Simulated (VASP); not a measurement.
Here is a VASP 6.6.1 calculation.

INCAR

```
PREC = Accurate
ENCUT = 400
EDIFF = 1E-6
ISMEAR = 0
SIGMA = 0.04
LREAL = F
LASPH = T
NELM = 120
ALGO = Normal
ISIF = 2
LWAVE = F
LCHARG = T
LDIPOL = T
IDIPOL = 3
DIPOL = 0.5 0.5 0.348
GGA = PE
IVDW = 13
LELF = T
LVHAR = T
LVACPOTAV = T
NBANDS = 19
GGA_COMPAT = F
NELMDL = -8
```

KPOINTS

```
regular mesh
0
Gamma
  12 12 1
```

The input POSCAR:

```
ZrSe2
1.0
    3.8171518571      0.0000000000      0.0000000000
   -1.9085759286      3.3057504784      0.0000000000
    0.0000000000      0.0000000000     26.5600000000
Se Zr
2 1
Direct
    0.3333333333      0.6666666667      0.2890496971
    0.6666666667      0.3333333333      0.4068553352
    0.0000000000      0.0000000000      0.3479787797
```

Potentials or basis: VASP PAW PBE potentials, release 64 (Se, Zr_sv).

The run is started by

```bash
$ cat potpaw_PBE.64/Se/POTCAR potpaw_PBE.64/Zr_sv/POTCAR > POTCAR
$ mpirun -np 1 vasp_std > vasp.out
```

**Question.** Estimate the band gap on the k mesh.

**Answer.** 0.58 eV (least direct gap 1.14 eV).

**Question.** Predict the largest force.

**Answer.** 0.020 eV/Å.

Forces on the atoms (eV/Å):
```
Se   0.000  0.000 -0.011
Se   0.000  0.000  0.020
Zr   0.000  0.000 -0.009
```

Caveat: semilocal functionals underestimate gaps, and a narrow one can read as zero.

Timing: the PBE+D4 single point behind this (3 atoms in its input) needed 3.3 min of wall time on one MPI rank of Intel Xeon 8481C. The host was shared with other jobs.
